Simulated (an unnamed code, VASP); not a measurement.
# Two plane-wave programs on GePd

File INCAR:

```
  PREC = Accurate
  ENCUT = 500
  EDIFF = 1E-6
  ISMEAR = -1
  SIGMA = 0.05
  LREAL = False
  LASPH = True
  NELM = 120
  ALGO = Normal
  ISIF = 2
  LWAVE = False
  LCHARG = False
  GGA = B5
  ALDAX = 1.0
  AGGAX = 1.0
  AGGAC = 1.0
  ALDAC = 0.0
  NBANDS = 19
  GGA_COMPAT = False
```

Contents of KPOINTS:

```
regular mesh
0
Gamma
  8 8 8
```

The input POSCAR:

```
GePd
1.0
    3.1716700000      0.0000000000      0.0000000000
    0.0000000000      3.1716700000      0.0000000000
    0.0000000000      0.0000000000      3.1716700000
Ge Pd
1 1
Direct
    0.0000000000      0.0000000000      0.0000000000
    0.5000000000      0.5000000000      0.5000000000
```

Contents of input.yaml:

```yaml
crystal:
  lattice:
    - [3.17167, 0.0, 0.0]
    - [0.0, 3.17167, 0.0]
    - [0.0, 0.0, 3.17167]
  atoms:
    - { symbol: Ge, position: [0.0, 0.0, 0.0] }
    - { symbol: Pd, position: [0.5, 0.5, 0.5] }
hamiltonian:
  xc: blyp
  pseudopotentials: { kind: paw }
kpoints:
  mp_grid: { grid: [8, 8, 8] }
  band_path:
    path:
      - [[0.0, 0.0, 0.0], [0.0, 0.5, 0.0], [0.5, 0.5, 0.0], [0.0, 0.0, 0.0], [0.5, 0.5, 0.5], [0.0, 0.5, 0.0]]
      - [[0.5, 0.5, 0.0], [0.5, 0.5, 0.5]]
    npoints: 14
scf:
  occupations: { method: fermi_dirac, width: 0.05 }
  n_extra_bands: 6
output:
  forces: true
  stress: true
  eigenvalues: true
  fatbands: false
  write_density: true
  write_potential: true
  elf: true
  volumetric_format: npy
```

Alike in both runs: functional BLYP; k mesh 8 × 8 × 8; occupations fermi-dirac, width 0.05 eV; no spin polarisation.

```csv
,VASP,unnamed code
version,VASP 6.6.1,unnamed code
potentials or method,"VASP PAW PBE potentials, release 64 (Ge_d, Pd)",unnamed-code PAW
plane-wave cutoff (eV),500,420
valence electrons in the cell,24,32
task,single point,band structure
```

|  | VASP | unnamed code | unnamed code less VASP |
| --- | --- | --- | --- |
| gap on the k mesh at the Fermi level (eV) | none | none | - |
| pressure (GPa) | 9.6 | 9.3 | -0.31 |

VASP's potentials were made for PBE, not for BLYP. A gap of «none» marks a metal or a gap that the smearing closes. With one functional, cell and mesh, what is left measures potentials, basis and numerics. VASP's potentials hold 24 valence electrons a cell and the unnamed code's 32, so a difference there can come from the potentials and not from the codes.

Run times:

|  | VASP | unnamed code |
| --- | --- | --- |
| wall time | not given | 1.4 s |
| run on | 1 core | 2 threads |
| processor | Intel Xeon 8481C | Arm Neoverse V2 |
| launch command | `mpirun -np 1 vasp_std > vasp.out` | `dft run input.yaml --threads 2 --pin off --max-ram 5632MiB --backend cpu --events-out ev --progress --plain --runs-dir out` |

Each run was timed once on a host shared with other jobs, which can slow it. A run may also have computed things that aren't shown. The unnamed code was a development build.
